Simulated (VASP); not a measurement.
The system is CoO.

```
Co O
1.0
     1.60222    0.92504    2.56647
    -1.60222    0.92504    2.56647
     0.00000   -1.85008    2.56647
Co O
1 1
Direct
  0.99898 0.99898 0.99898
  0.75102 0.75102 0.75102
```

Base run:

* Program: VASP 6.6.1
* Functional: PBEsol
* Potentials or basis: VASP PAW PBE potentials, release 64 (Co_sv, O)
* Cutoff: 700 eV
* k mesh: 10 × 10 × 10
* Occupations: fermi-dirac, width 0.05 eV
* Spin: collinear spin, ferromagnetic start
* Starting moments: [2.0, 0.0] μB
* Hubbard terms: Co d U = 8.0 eV

Its results: band gap on the k mesh 0.82 eV; pressure 10.9 GPa; net moment 3.00 μB per cell; site moments Co +2.74; O +0.11 μB; largest force 0.485 eV/Å.

Problem. The run is repeated on the same cell with these changes: hubbard terms from Co d U = 8.0 eV to Co d U = 3.0 eV. What comes out?

Solution. Band gap on the k mesh 0.16 eV; pressure 4.3 GPa; net moment 3.00 μB per cell; site moments Co +2.57; O +0.22 μB; largest force 0.390 eV/Å.

Caveats: the PAW data sets were made with another functional, which shifts forces and pressure a little; a cell with one magnetic atom can't hold antiferromagnetic order, which such compounds often take; the stress differs along the axes, from 8 to 16 GPa (at least some runs); the stress differs along the axes, from 2 to 9 GPa (at least some runs).

A k mesh can miss the band edges.

Time and hardware: of two timed runs behind this (PBEsol+U single point; inputs of 2 atoms), the shorter took 1.8 min of wall time and the longer 5 min, on one MPI rank of Intel Xeon 6975P-C (Granite Rapids) or Intel Xeon Platinum 8259CL (Skylake/Cascade Lake). Launch command: `mpirun -np 1 vasp_std > vasp.out`. The hosts were shared with other jobs, which can slow a run.
